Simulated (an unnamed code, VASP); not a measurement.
## One calculation of SnPb3O4, two programs

```
CELL_PARAMETERS angstrom
3.92590 0.00000 0.00000
0.00000 7.85839 0.00000
0.00000 0.00000 4.96128
ATOMIC_POSITIONS crystal
Sn 0.50000 0.00000 0.77822
Pb 0.00000 0.24469 0.24410
Pb 0.50000 0.50000 0.76142
Pb 0.00000 0.75531 0.24410
O 0.50000 0.23871 0.99309
O 0.00000 0.00000 0.98229
O 0.50000 0.76129 0.99309
O 0.00000 0.50000 0.00369
```

Alike in both runs: task single point; functional PBE; k mesh 6 × 4 × 6; occupations fermi-dirac, width 0.02 eV; no spin polarisation.

|  | VASP | unnamed code |
| --- | --- | --- |
| version | VASP 6.6.1 | unnamed code |
| potentials or method | VASP PAW PBE potentials, release 64 (Sn_d, Pb_d, O) | plane waves, PAW |
| plane-wave cutoff (eV) | 520 | 420 |
| valence electrons in the cell | 80 | 80 |

|  | VASP | unnamed code | unnamed code less VASP |
| --- | --- | --- | --- |
| gap on the k mesh at the Fermi level (eV) | 0.79 | 0.79 | +0.003 |
| pressure (GPa) | 4.8 | 4.7 | -0.10 |
| rms of the force components (eV/Å) | 0.186 | 0.164 | -0.0227 |

Spin-orbit coupling is off throughout.

Run times:

|  | VASP | unnamed code |
| --- | --- | --- |
| wall time | not given | 31 s |
| run on | 1 core | 2 threads |
| processor | virtual AMD Turin | AMD EPYC 7R13 (Zen 3) |
| launch command | `mpirun -np 1 vasp_std > vasp.out` | `dft run input.yaml --threads 2 --pin off --max-ram 20275MiB --backend cpu --events-out ev --progress --plain --runs-dir out` |

Each run was timed once on a shared host, so it is rough. A time includes anything else that the run computed. The unnamed code was a development build. These times show the scale of the cost.
